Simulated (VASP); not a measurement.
A run of VASP 6.6.1:

INCAR

```
ALGO     = Normal         # electronic algorithm
DIPOL    = 0.5 0.5 0.692
EDIFF    = 1E-6           # SCF threshold, eV
ENCUT    = 520            # plane-wave cutoff, eV
GGA      = PE             # functional
GGA_COMPAT= F            
IDIPOL   = 3            
ISIF     = 2              # what is computed and relaxed
ISMEAR   = 0              # smearing method
IVDW     = 12             # dispersion correction
LASPH    = T              # aspherical terms in the spheres
LCHARG   = T              # write CHGCAR
LDIPOL   = T            
LELF     = T              # ELF
LREAL    = F              # projectors in reciprocal space
LVACPOTAV= T            
LVHAR    = T            
LWAVE    = F              # write WAVECAR
NBANDS   = 15             # bands
NELM     = 120            # most SCF steps
NELMDL   = -8           
PREC     = Accurate       # precision mode
SIGMA    = 0.1            # smearing width, eV
```

File KPOINTS:

```
k-points
0
Gamma
  4 4 1
```

Contents of POSCAR:

```
H3CF
1.0
    6.3396999941      0.0000000000      0.0000000000
   -3.1698499971      5.4903412473      0.0000000000
    0.0000000000      0.0000000000     27.2825434713
C F H
1 1 3
Direct
    0.1490156755      0.0053167861      0.6944885871
    0.1511766488     -0.1761876566      0.6633115286
    0.3068772492      0.1810204881      0.6843890079
   -0.0214431484      0.0045188492      0.6871512105
    0.1600420000     -0.0491772967      0.7320872274
```

Potentials or basis: VASP PAW PBE potentials, release 64 (C, F, H).

Command:

```console
$ cat potpaw_PBE.64/C/POTCAR potpaw_PBE.64/F/POTCAR potpaw_PBE.64/H/POTCAR > POTCAR
$ mpirun -np 1 vasp_std > vasp.out
```

Hardware: 1 thread of Intel Xeon 8481C (shared host).

Task: Estimate the wall time of this run.

Result: It took 7.2 min on 1 thread of Intel Xeon 8481C (shared host), peak memory 1 GiB. Counts: scf iterations 27, k points 10.
